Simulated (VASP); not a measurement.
A run of VASP 6.6.1 is set up as follows.

File POSCAR:

```
Ir
1.0
    0.0000000000      1.9130939566      1.9130939566
    1.9130939566      0.0000000000      1.9130939566
    1.9130939566      1.9130939566      0.0000000000
Ir
1
Direct
    0.0000000000      0.0000000000      0.0000000000
```

INCAR.step1

```
SYSTEM = Ir
  ALGO = Normal
  EDIFF = 1E-5
  ENCUT = 520
  GGA = PE
  ISIF = 2
  ISMEAR = -1
  LASPH = .True.
  LCHARG = .False.
  LREAL = .False.
  LWAVE = .True.
  NBANDS = 10
  NELM = 60
  PREC = Accurate
  SIGMA = 0.05
```

File INCAR.step2:

```
SYSTEM = Ir
  AEXX = 0.25
  ALGO = Normal
  EDIFF = 1E-6
  ENCUT = 520
  GGA = PE
  ISIF = 2
  ISMEAR = -1
  ISTART = 1
  LASPH = .True.
  LCHARG = .False.
  LHFCALC = .True.
  LREAL = .False.
  LWAVE = .False.
  NBANDS = 10
  NELM = 60
  PREC = Accurate
  PRECFOCK = Normal
  SIGMA = 0.05
```

File KPOINTS:

```
k-points
0
Gamma
  6 6 6
  0 0 0
```

Potentials or basis: VASP PAW PBE potentials, release 64 (Ir).

Command:

```sh
$ cat potpaw_PBE.64/Ir/POTCAR > POTCAR
$ cp INCAR.step1 INCAR
$ mpirun -np 1 vasp_std > vasp.out
$ cp INCAR.step2 INCAR
$ mpirun -np 1 vasp_std > vasp.out
```

Problem. Estimate the band gap on the k mesh.

Solution. Zero (an odd number of electrons rules out a gap without spin polarisation).

Problem. Estimate the pressure.

Solution. 2.2 GPa.

Caveat: the k points lie up to 0.47 Å⁻¹ apart, too coarse for converged energies and pressures of a metal; the PAW data sets were made with another functional, which shifts forces and pressure a little; spin-orbit coupling is left out, which moves the levels of the heavy elements.

Cost: the PBE0 single point behind this took 2.4 min of wall time on one MPI rank of Intel Xeon 6975P-C (Granite Rapids). The host was shared with other jobs.
